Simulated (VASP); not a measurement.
Input of a VASP 6.6.1 run:

File INCAR:

```
SYSTEM = In2Ge2O3
ALGO = Normal
EDIFF = 1E-6
ENCUT = 520
GGA = PE
ISIF = 2
ISMEAR = 0
LASPH = .TRUE.
LCHARG = .FALSE.
LREAL = .FALSE.
LWAVE = .FALSE.
NBANDS = 85
NELM = 100
PREC = Accurate
SIGMA = 0.01
```

The input KPOINTS:

```
k-points
0
G
  6 6 6
  0 0 0
```

POSCAR

```
In2Ge2O3
1.0
   -4.3339448417      4.3339448417      4.3339448417
    4.3339448417     -4.3339448417      4.3339448417
    4.3339448417      4.3339448417     -4.3339448417
In Ge O
4 4 6
Direct
    0.0000000000      0.5386316952      0.5000000000
    0.5000000000      0.0000000000      0.5386316952
    0.9613683048      0.9613683048      0.9613683048
    0.5386316952      0.5000000000      0.0000000000
    0.3737465292      0.3737465292      0.3737465292
    0.1262534708      0.5000000000      0.0000000000
    0.0000000000      0.1262534708      0.5000000000
    0.5000000000      0.0000000000      0.1262534708
    0.0815557439      0.2500000000      0.3315557439
    0.2500000000      0.3315557439      0.0815557439
    0.3315557439      0.0815557439      0.2500000000
    0.1684442561      0.4184442561      0.7500000000
    0.4184442561      0.7500000000      0.1684442561
    0.7500000000      0.1684442561      0.4184442561
```

Potentials or basis: VASP PAW PBE potentials, release 64 (In_d, Ge_d, O).

Launch:

```sh
$ cat potpaw_PBE.64/In_d/POTCAR potpaw_PBE.64/Ge_d/POTCAR potpaw_PBE.64/O/POTCAR > POTCAR
$ mpirun -np 1 vasp_std > vasp.out
```

Predict the pressure.

0.1 GPa.

Estimate the largest force.

0.067 eV/Å.

Forces on the atoms (eV/Å):
```
In   0.017 -0.017  0.017
In   0.017  0.017 -0.017
In  -0.017 -0.017 -0.017
In  -0.017  0.017  0.017
Ge   0.039  0.039  0.039
Ge   0.039 -0.039 -0.039
Ge  -0.039  0.039 -0.039
Ge  -0.039 -0.039  0.039
O    0.000 -0.018  0.000
O   -0.018  0.000  0.000
O    0.000  0.000 -0.018
O    0.000  0.000  0.018
O    0.000  0.018  0.000
O    0.018  0.000  0.000
```

Timing: the PBE single point behind this (14 atoms in its input) took 22 min of wall time on one MPI rank of Intel Xeon (Emerald Rapids). The host was shared with other jobs, which can slow a run.
